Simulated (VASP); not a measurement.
# TePb2S (Cm) in VASP: single point with LDA

Aim: the single point of TePb2S with LDA.

Everything below comes from runs of VASP 6.6.1. Logs are shortened: lines on timing, memory, paths and dates and some standing lists are left out, and cuts for length are marked.

### 1 The cell of the first run

The structure is monoclinic, space group Cm (No. 8). The conventional cell has a = 7.487 Å, b = 4.323 Å, c = 7.469 Å, α = 90.00°, β = 109.52°, γ = 90.00°. Te (site symmetry m) has 6 Pb at 3.11 to 3.25 Å and 6 S at 4.18 to 4.45 Å and 6 Te at 4.32 Å within 4.5 Å. Pb (site symmetry m) has 3 S at 2.96 to 3.05 Å and 3 Te at 3.16 to 3.25 Å and 12 Pb at 3.97 to 4.67 Å within 4.7 Å. Within 3.7 Å of Pb (site symmetry m) lie 3 S at 2.82 to 2.92 Å and 3 Te at 3.11 to 3.20 Å. Within 3.7 Å of S (site symmetry m) lie 6 Pb at 2.82 to 3.05 Å.

### 2 Single point, LDA (atoms displaced along several vibrational modes)

Input file INCAR:

```
  PREC = Accurate
  ENCUT = 500
  EDIFF = 1E-6
  ISMEAR = 0
  SIGMA = 0.05
  LREAL = False
  LASPH = True
  NELM = 120
  ALGO = Normal
  ISIF = 2
  LWAVE = False
  LCHARG = False
  GGA = CA
  NBANDS = 28
  GGA_COMPAT = False
```

Input file KPOINTS:

```
regular mesh
0
Gamma
  9 9 9
```

Input file POSCAR:

```
TePb2S
1.0
    2.1613616598      1.2478627361      7.0396532583
   -2.1613616598      1.2478627361      7.0396532583
    0.0000000000     -2.4957254723      7.0396532583
Te Pb S
1 2 1
Direct
    0.5016978801      0.5016978801      0.5016978801
    0.7513312375      0.7513312375      0.7206788277
    0.2485719488      0.2485719488      0.2792243586
   -0.0061319308     -0.0061319308     -0.0061319308
```

Potentials or basis: VASP PAW LDA potentials, release 64 (Te, Pb_d, S).

Launch:

```sh
$ cat potpaw_LDA.64/Te/POTCAR potpaw_LDA.64/Pb_d/POTCAR potpaw_LDA.64/S/POTCAR > POTCAR
$ mpirun -np 1 vasp_std > vasp.out
```

OUTCAR:

```text
PREC = Accurate
   ENCUT = 500
   EDIFF = 1E-6
   ISMEAR = 0
   LREAL = False
   LASPH = True
   NELM = 120
   ISIF = 2
   GGA = CA

 ion  position               nearest neighbor table
   1  0.502  0.502  0.502-   3 3.11   3 3.11   2 3.16   2 3.16   3 3.20   2 3.25
   2  0.751  0.751  0.721-   4 2.96   4 3.05   4 3.05   1 3.16   1 3.16   1 3.25   3 3.97   3 3.97
                             3 4.11
   3  0.249  0.249  0.279-   4 2.82   4 2.92   4 2.92   1 3.11   1 3.11   1 3.20   2 3.97   2 3.97
                             2 4.11
   4  0.994  0.994  0.994-   3 2.82   3 2.92   3 2.92   2 2.96   2 3.05   2 3.05

  LATTYP: Found a trigonal (rhomboedric) cell.
 ALAT       =     7.4689600099
 COS(alpha) =     0.8325193592

  Lattice vectors:

 A1 = (   2.1613616598,   1.2478627361,   7.0396532583)
 A2 = (  -2.1613616598,   1.2478627361,   7.0396532583)
 A3 = (   0.0000000000,  -2.4957254723,   7.0396532583)

Analysis of symmetry for initial positions (statically):
=====================================================================
 Subroutine PRICEL returns:
 Original cell was already a primitive cell.

 Routine SETGRP: Setting up the symmetry group for a
 trigonal (rhombohedral) supercell.

 Subroutine GETGRP returns: Found  2 space group operations
 (whereof  2 operations were pure point group operations)
 out of a pool of 12 trial point group operations.

The static configuration has the point symmetry C_1h.

Analysis of symmetry for dynamics (positions and initial velocities):
=====================================================================
 Subroutine PRICEL returns:
 Original cell was already a primitive cell.

 Routine SETGRP: Setting up the symmetry group for a
 trigonal (rhombohedral) supercell.

 Subroutine GETGRP returns: Found  2 space group operations
 (whereof  2 operations were pure point group operations)
 out of a pool of 12 trial point group operations.

The dynamic configuration has the point symmetry C_1h.

 Subroutine INISYM returns: Found  2 space group operations
 (whereof  2 operations are pure point group operations),
 and found     1 'primitive' translations

----------------------------------------------------------------------------------------

                                     Primitive cell

  volume of cell :     113.9192

  direct lattice vectors                    reciprocal lattice vectors
     2.161361660  1.247862736  7.039653258     0.231335648  0.133561699  0.047350817
    -2.161361660  1.247862736  7.039653258    -0.231335648  0.133561699  0.047350817
     0.000000000 -2.495725472  7.039653258     0.000000000 -0.267123397  0.047350817

  length of vectors
     7.468960010  7.468960010  7.468960010     0.271287687  0.271287687  0.271287687

  position of ions in fractional coordinates (direct lattice)
     0.501697880  0.501697880  0.501697880
     0.751331237  0.751331237  0.720678828
     0.248571949  0.248571949  0.279224359
     0.993868069  0.993868069  0.993868069

  ion indices of the primitive-cell ions
   primitive index   ion index
                 1           1
                 2           2
                 3           3
                 4           4

----------------------------------------------------------------------------------------

 KPOINTS: regular mesh

Automatic generation of k-mesh.
 Grid dimensions read from file:
 generate k-points for:    9    9    9

 Generating k-lattice:

  Cartesian coordinates                     Fractional coordinates (reciprocal lattice)
     0.025703961  0.014840189  0.005261202     0.111111111  0.000000000  0.000000000
    -0.025703961  0.014840189  0.005261202     0.000000000  0.111111111  0.000000000
     0.000000000 -0.029680377  0.005261202     0.000000000  0.000000000  0.111111111

  Length of vectors
     0.030143076  0.030143076  0.030143076

  Shift w.r.t. Gamma in fractional coordinates (k-lattice)
     0.000000000  0.000000000  0.000000000

 Subroutine IBZKPT returns following result:
 ===========================================

 Found    205 irreducible k-points:

 Following reciprocal coordinates:
            Coordinates               Weight
  0.000000  0.000000  0.000000      1.000000
  0.111111 -0.000000  0.000000      4.000000
  0.000000  0.000000  0.111111      2.000000
  0.222222 -0.000000  0.000000      4.000000
  0.000000  0.000000  0.222222      2.000000
  0.333333  0.000000  0.000000      4.000000
[... 16 lines left out ...]
  0.111111 -0.000000 -0.444444      4.000000
 -0.333333  0.111111 -0.000000      4.000000
 [... further k-points ...]
   k-points           NKPTS =    205   k-points in BZ     NKDIM =    205   number of bands    NBANDS=     28
   number of dos      NEDOS =    301   number of ions     NIONS =      4
   total plane-waves  NPLWV = 157464
   dimension x,y,z NGX =    54 NGY =   54 NGZ =   54
   dimension x,y,z NGXF=   108 NGYF=  108 NGZF=  108
   ions per type =               1   2   1
   NGX,Y,Z   is equivalent  to a cutoff of  12.02, 12.02, 12.02 a.u.
   NGXF,Y,Z  is equivalent  to a cutoff of  24.04, 24.04, 24.04 a.u.
 SYSTEM =  unknown system
   PREC   = accura    normal or accurate (medium, high low for compatibility)
   ISTART =      0    job   : 0-new  1-cont  2-samecut
   ICHARG =      2    charge: 1-file 2-atom 10-const
   ISPIN  =      1    spin polarized calculation?
   LNONCOLLINEAR =      F non collinear calculations
   LSORBIT =      F    spin-orbit coupling
   LASPH  =      T    aspherical Exc in radial PAW
   ENCUT  =  500.0 eV  36.75 Ry    6.06 a.u.  13.62 13.62 13.62*2*pi/ulx,y,z
   NELM   =    120;   NELMIN=  2; NELMDL= -5     # of ELM steps
   EDIFF  = 0.1E-05   stopping-criterion for ELM
   LREAL  =      F    real-space projection
   EDIFFG = 0.1E-04   stopping-criterion for IOM
   NSW    =      0    number of steps for IOM
   IBRION =     -1    ionic relax: 0-MD 1-quasi-New 2-CG
   NFREE  =      0    steps in history (QN), initial steepest desc. (CG)
   ISIF   =      2    stress and relaxation
   ISYM   =      2    0-nonsym 1-usesym 2-fastsym
   POTIM  = 0.5000    time-step for ionic-motion
   TEBEG  =    0.0;   TEEND  =   0.0 temperature during run
   PSTRESS=    0.0 pullay stress
   NELECT =      40.0000    total number of electrons
   NUPDOWN=      -1.0000    fix difference up-down
   EMIN   =  10.00;   EMAX   =-10.00  energy-range for DOS
   EFERMI =   0.00;   METHOD = LEGACY
   ISMEAR =     0;   SIGMA  =   0.05  broadening in eV -4-tet -1-fermi 0-gaus
   EFERMI_NEDOS =   21; number of points for ismear=-14 and -15
   IALGO  =     38    algorithm
   IMIX   =      4    mixing-type and parameters
     AMIX     =   0.40;   BMIX     =  1.00
     AMIX_MAG =   1.60;   BMIX_MAG =  1.00
  volume/ion in A,a.u.               =      28.48       192.19
  Fermi-wavevector in a.u.,A,eV,Ry     =   1.154948  2.182536 18.148889  1.333906
  Thomas-Fermi vector in A             =   2.291581
   LORBIT       =      0    0 simple, 1 ext, 2 COOP (PROOUT), +10 PAW based schemes
   GGA     = CA    functional components
   LHFCALC =     F    Hartree Fock is set to
   AEXX    =    0.0000 exact exchange contribution
   IVDW    =     0    specifies the selected vdW correction
   LEPSILON=     F    determine dielectric tensor
   LRPA    =     F    only Hartree local field effects (RPA)
 non-spin polarized calculation
 Gauss-broadening in eV      SIGMA  =   0.05
  energy-cutoff  :      500.00
  volume of cell :      113.92
 maximum number of plane-waves:      2917
   NGX = 27   NGY = 27   NGZ = 27

 number of electron      39.9999998 magnetization

 Free energy of the ion-electron system (eV)
  ---------------------------------------------------
  ext. energy  EPLUGINS =         0.00000000
  ---------------------------------------------------
  free energy    TOTEN  =       -18.64559409 eV

  energy without entropy =      -18.64559409  energy(sigma->0) =      -18.64559409

 E-fermi :   6.2977     XC(G=0): -10.0005

 val. band max:        6.0791161255   @ k =   0.0000   0.0000   0.0000
 cond. band min:       6.5910428145   @ k =   0.4444  -0.1111   0.4444
 fundamental gap:      0.5119266890
 Fermi energy:         6.2977050870

 k-point     1 :       0.0000    0.0000    0.0000
  band No.  band energies     occupation
      1     -10.7535      2.00000
      2     -10.7531      2.00000
      3     -10.7341      2.00000
      4     -10.7294      2.00000
      5     -10.7248      2.00000
      6     -10.6488      2.00000
[... 20 lines left out ...]
     27      12.1275      0.00000
     28      12.2336      0.00000

 k-point     2 :       0.1111   -0.0000    0.0000
  band No.  band energies     occupation
      1     -10.7591      2.00000
      2     -10.7497      2.00000
      3     -10.7327      2.00000
      4     -10.7297      2.00000
      5     -10.7248      2.00000
      6     -10.6563      2.00000
[... 20 lines left out ...]
     27      11.7978      0.00000
     28      12.5537      0.00000

 k-point     3 :       0.0000    0.0000    0.1111
  band No.  band energies     occupation
      1     -10.7595      2.00000
      2     -10.7498      2.00000
      3     -10.7322      2.00000
      4     -10.7285      2.00000
      5     -10.7264      2.00000
      6     -10.6563      2.00000
[... 20 lines left out ...]
     27      11.8061      0.00000
     28      12.5274      0.00000

 k-point     4 :       0.2222   -0.0000    0.0000
  band No.  band energies     occupation
      1     -10.7757      2.00000
      2     -10.7433      2.00000
      3     -10.7355      2.00000
      4     -10.7236      2.00000
      5     -10.7214      2.00000
      6     -10.6756      2.00000
[... 20 lines left out ...]
     27      11.4317      0.00000
     28      13.3969      0.00000

 k-point     5 :       0.0000    0.0000    0.2222
  band No.  band energies     occupation
      1     -10.7764      2.00000
      2     -10.7447      2.00000
      3     -10.7341      2.00000
      4     -10.7230      2.00000
      5     -10.7223      2.00000
      6     -10.6753      2.00000
[... 20 lines left out ...]
     27      11.4254      0.00000
     28      13.2394      0.00000

 k-point     6 :       0.3333    0.0000    0.0000
  band No.  band energies     occupation
      1     -10.7949      2.00000
      2     -10.7421      2.00000
      3     -10.7390      2.00000
      4     -10.7163      2.00000
      5     -10.7119      2.00000
      6     -10.6970      2.00000
[... 463 lines left out ...]
      5     -10.7058      2.00000
      6     -10.7004      2.00000
[... 20 lines left out ...]
     27      11.9022      0.00000
     28      12.7333      0.00000

 k-point    22 :       0.4444   -0.0000   -0.1111
  band No.  band energies     occupation
      1     -10.8065      2.00000
      2     -10.7522      2.00000
      3     -10.7391      2.00000
      4     -10.7134      2.00000
      5     -10.7053      2.00000
      6     -10.7008      2.00000
[... 20 lines left out ...]
     27      11.9491      0.00000
     28      12.7187      0.00000

 k-point    23 :       0.1111   -0.0000   -0.4444
  band No.  band energies     occupation
      1     -10.8081      2.00000
      2     -10.7525      2.00000
      3     -10.7390      2.00000
      4     -10.7103      2.00000
      5     -10.7065      2.00000
      6     -10.7021      2.00000
[... 20 lines left out ...]
     27      11.9665      0.00000
     28      12.5790      0.00000

 k-point    24 :      -0.3333    0.1111   -0.0000
  band No.  band energies     occupation
      1     -10.8032      2.00000
      2     -10.7476      2.00000
      3     -10.7379      2.00000
      4     -10.7162      2.00000
      5     -10.7076      2.00000
      6     -10.6957      2.00000
[... 20 lines left out ...]
     27      11.9455      0.00000
     28      12.7209      0.00000

 [... further k-points ...]

------------------------ aborting loop because EDIFF is reached ----------------------------------------

  FORCE on cell =-STRESS in cart. coord.  units (eV):
  Direction    XX          YY          ZZ          XY          YZ          ZX
  --------------------------------------------------------------------------------------
  -------------------------------------------------------------------------------------
  Total        0.3004052      0.1056158      0.1339129      0.0000000      0.0309282      0.0000000
  in kB        4.2249469      1.4853977      1.8833726      0.0000000      0.4349798      0.0000000
  external PRESSURE =       2.5312391 kB  Pullay stress =       0.0000000 kB

 VOLUME and BASIS-vectors are now :
 -----------------------------------------------------------------------------
  energy-cutoff  :      500.00
  volume of cell :      113.92
      direct lattice vectors                 reciprocal lattice vectors
     2.161361660  1.247862736  7.039653258     0.231335648  0.133561699  0.047350817
    -2.161361660  1.247862736  7.039653258    -0.231335648  0.133561699  0.047350817
     0.000000000 -2.495725472  7.039653258     0.000000000 -0.267123397  0.047350817

 POSITION                                       TOTAL-FORCE (eV/Angst)
 -----------------------------------------------------------------------------------
      0.00000     -0.00000     10.59534         0.000000     -0.008605     -0.486048
      0.00000      0.07650     15.65155         0.000000     -0.164843      0.034968
      0.00000     -0.07650      5.46536         0.000000      0.238713      0.002953
      0.00000     -0.00000     20.98946         0.000000     -0.065265      0.448126
 -----------------------------------------------------------------------------------
    total drift:                                0.000000     -0.000132     -0.000557

  FREE ENERGIE OF THE ION-ELECTRON SYSTEM (eV)
  ---------------------------------------------------
  free  energy   TOTEN  =       -18.6455940901 eV

  energy  without entropy=      -18.6455940901  energy(sigma->0) =      -18.64559409
```

Wall time 13 min (1 thread of Intel Xeon 6975P-C (Granite Rapids), shared host); peak memory 0.72 GiB.

Results:

| Item | Value |
| --- | --- |
| Free energy | -18.6456 eV |
| Pressure | 0.3 GPa |
| Largest force | 0.486 eV/Å |
| Band gap on the k mesh | 0.51 eV (least direct gap 0.52 eV) |

Forces on the atoms (eV/Å):
```
Te   0.000 -0.009 -0.486
Pb   0.000 -0.165  0.035
Pb   0.000  0.239  0.003
S    0.000 -0.065  0.448
```

Caveat: the cell differs from its parent crystal (atoms displaced along several vibrational modes); spin-orbit coupling is left out, which moves the levels of the heavy elements.
